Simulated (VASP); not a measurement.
# Ta: relaxation of cell and atoms with r2SCAN

The system is Ta.

```
CELL_PARAMETERS angstrom
-1.65637 1.65637 1.65637
1.65637 -1.65637 1.65637
1.65637 1.65637 -1.65637
ATOMIC_POSITIONS crystal
Ta 0.00000 0.00000 0.00000
```

```
Program                : VASP 6.6.1
Task                   : relaxation of cell and atoms
Functional             : r2SCAN
Potentials or basis    : VASP PAW PBE potentials, release 64 (Ta_pv)
Cutoff                 : 550 eV
k mesh                 : 9 × 9 × 9
Occupations            : fermi-dirac, width 0.05 eV
Spin                   : no spin polarisation
Dipole correction      : no
Further INCAR settings : ALGO = Normal; EDIFF = 1e-07; IBRION = 2; EDIFFG = -0.01; NSW = 50; ISIF = 3
```

- Relaxed volume: 18.23 Å³/atom
- Relaxed cell: a = 2.872 Å, b = 2.872 Å, c = 2.872 Å, α = 109.47°, β = 109.47°, γ = 109.47°
- Space group after relaxing (to 0.1 Å): Im-3m (No. 229)
- Energy gained by relaxing: 0.1 meV/atom
- Ionic steps: 3
- Pressure after relaxing: 0.0 GPa
- Band gap on the k mesh: zero (an odd number of electrons rules out a gap without spin polarisation)

Step by step:
```
step  energy change (eV)  largest force (eV/Å)  pressure (GPa)  volume (Å³)
   1              0.0000                0.0000            0.59        18.18
   2              0.0004                0.0000           -1.23        18.36
   3             -0.0001                0.0000            0.01        18.23
```

Final structure:
```
CELL_PARAMETERS angstrom
-1.65807 1.65807 1.65807
1.65807 -1.65807 1.65807
1.65807 1.65807 -1.65807
ATOMIC_POSITIONS crystal
Ta 0.00000 0.00000 0.00000
```

Levels at points of the mesh, in eV from the Fermi level:
```tsv
k point	band 3	band 4	band 5	band 6	band 7	band 8
(0.00, 0.00, 0.00)	-34.34	-8.32	0.80	0.80	0.80	4.23
```

It used 72 s of CPU time on 1 thread of Intel Xeon 8481C, on a shared host.

Caveat: the PAW data sets were made with another functional, which shifts forces and pressure a little; spin-orbit coupling is left out, which moves the levels of the heavy elements.
